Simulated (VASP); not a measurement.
A run of VASP 6.6.1:

The input INCAR:

```
SYSTEM = CF4
ALGO     = Normal         ! electronic algorithm
EDIFF    = 1E-6           ! SCF threshold, eV
ENCUT    = 520            ! plane-wave cutoff, eV
GGA      = CA             ! functional
ISIF     = 2              ! what is computed and relaxed
ISMEAR   = -1             ! smearing method
LASPH    = .TRUE.         ! aspherical terms in the spheres
LCHARG   = .TRUE.         ! write CHGCAR
LELF     = .TRUE.         ! ELF
LREAL    = Auto         
LVHAR    = .TRUE.       
LWAVE    = .FALSE.        ! write WAVECAR
NBANDS   = 154            ! bands
NELM     = 60             ! most SCF steps
PREC     = Accurate       ! precision mode
SIGMA    = 0.02           ! smearing width, eV
```

File KPOINTS:

```
k-points
0
G
  1 1 1
  0 0 0
```

POSCAR

```
CF4
1.0
    9.2862710000      0.0000000000      0.0000000000
    0.0000000000      9.2862710000      0.0000000000
    0.0000000000      0.0000000000      9.2862710000
C F
8 32
Direct
    0.3449177824      0.9206817247      0.5910876389
    0.5548728871      0.5074695752      0.3550725582
    0.5623032108      0.1920254104      0.9431019190
    0.8732999500      0.9167834968      0.5416167588
    0.9499399705      0.7161647555      0.9388267906
    0.1719204619      0.3049124886      0.7445184402
    1.0104378819      0.4101646398      0.3291956481
    0.4841340512      0.6582513045      0.9228785160
    0.2217897798      0.9740616013      0.5412075525
    0.3458115750      0.7818531249      0.5708750046
    0.4617892370      0.9715094466      0.5279944985
    0.3585831169      0.9460309741      0.7439477052
    0.6790992854      0.5962780970      0.3330508016
    0.4434934109      0.5724579866      0.2962437775
    0.5688612792      0.3775142896      0.2973960161
    0.5290605885      0.5002653918      0.4935027203
    0.6434337314      0.2830630293      1.0065611912
    0.6509178980      0.0982525709      0.8918434536
    0.4580956123      0.1438036861      1.0247924059
    0.4988977815      0.2600182571      0.8353945303
    0.7405017579      0.9448356612      0.5439966161
    0.9507799202      1.0229079035      0.6099434315
    0.9108500064      0.7913510170      0.5867909735
    0.9225339213      0.9094393218      0.3928918292
    1.0196019479      0.8192739583      0.8743660399
    1.0327934647      0.6545792170      1.0392761529
    0.8276303804      0.7637080589      1.0037828963
    0.9317302930      0.6092111678      0.8444616790
    0.0398976080      0.2510049513      0.7215598166
    0.1806968588      0.4374953089      0.6889417722
    0.2037308625      0.2932608794      0.8798364812
    0.2754065652      0.2308353913      0.6724227626
    0.9246122582      0.5197565309      0.3372397812
    0.9349177942      0.3145826780      0.2443499657
    1.1312075644      0.4325632969      0.2573799537
    1.0685236302      0.3625136505      0.4574279600
    0.4684980656      0.5967949891      0.8020549906
    0.5523638067      0.7824561657      0.9098269908
    0.3530803699      0.6840743717      0.9695495641
    0.5619370789      0.5843465046      1.0147022416
```

Potentials or basis: VASP PAW LDA potentials, release 64 (C, F).

Command:

```console
$ cat potpaw_LDA.64/C/POTCAR potpaw_LDA.64/F/POTCAR > POTCAR
$ mpirun -np 1 vasp_gam > vasp.out
```

Hardware: 1 thread of Intel(R) Xeon(R) Platinum 8488C (Sapphire Rapids) (shared host).

Question: How long does it take, and how much memory?

Answer: Run time: 2.5 min on 1 thread of Intel(R) Xeon(R) Platinum 8488C (Sapphire Rapids), with other jobs on the host, peak memory 0.49 GiB. Counts: scf iterations 19, k points 1.
